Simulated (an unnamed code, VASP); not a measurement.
**Two plane-wave programs on C**

```
C
1.0
     1.25343    0.72367   10.31661
    -1.25343    0.72367   10.31661
     0.00000   -1.44733   10.31661
C
10
Direct
  0.02482 0.02482 0.02482
  0.97518 0.97518 0.97518
  0.10869 0.10869 0.10869
  0.89131 0.89131 0.89131
  0.15837 0.15837 0.15837
  0.84163 0.84163 0.84163
  0.37486 0.37486 0.37486
  0.62514 0.62514 0.62514
  0.42532 0.42532 0.42532
  0.57468 0.57468 0.57468
```

Alike in both runs: functional PBEsol; k mesh 12 × 12 × 12; occupations gaussian, width 0.02 eV; no spin polarisation.

The unnamed code relaxed the structure, and its values are those at the end. VASP's run is a single point on that final structure, the one shown.

```csv
,VASP,unnamed code
version,VASP 6.6.1,unnamed code
potentials or method,"VASP PAW PBE potentials, release 64 (C)","scalar-relativistic, plane waves, PAW"
plane-wave cutoff (eV),520,420
valence electrons in the cell,40,40
```

```tsv
	VASP	unnamed code	unnamed code less VASP
gap on the k mesh at the Fermi level (eV)	4.38	4.38	+0.005
least direct gap on the mesh (eV)	5.32	5.32	+0.003
pressure (GPa)	1.1	0.0	-1.09
```

VASP's potentials were made for PBE, not for PBEsol.

Cost of the runs:

|  | unnamed code | VASP |
| --- | --- | --- |
| wall time | 146 s | not given |
| run on | 2 threads | 1 core |
| processor | AMD EPYC 7R43 (Zen 3) | Intel Xeon Platinum 8259CL (Skylake/Cascade Lake) |
| launch command | `dft run input.yaml --threads 2 --pin off --max-ram 5120MiB --backend cpu --events-out ev --progress --plain --runs-dir out` | `mpirun -np 1 vasp_std > vasp.out` |

Each run was timed once on a host shared with other jobs, which can slow it. The unnamed code's time covers its whole relaxation, of 8 steps. The unnamed code was a development build. These times show the scale of the cost.
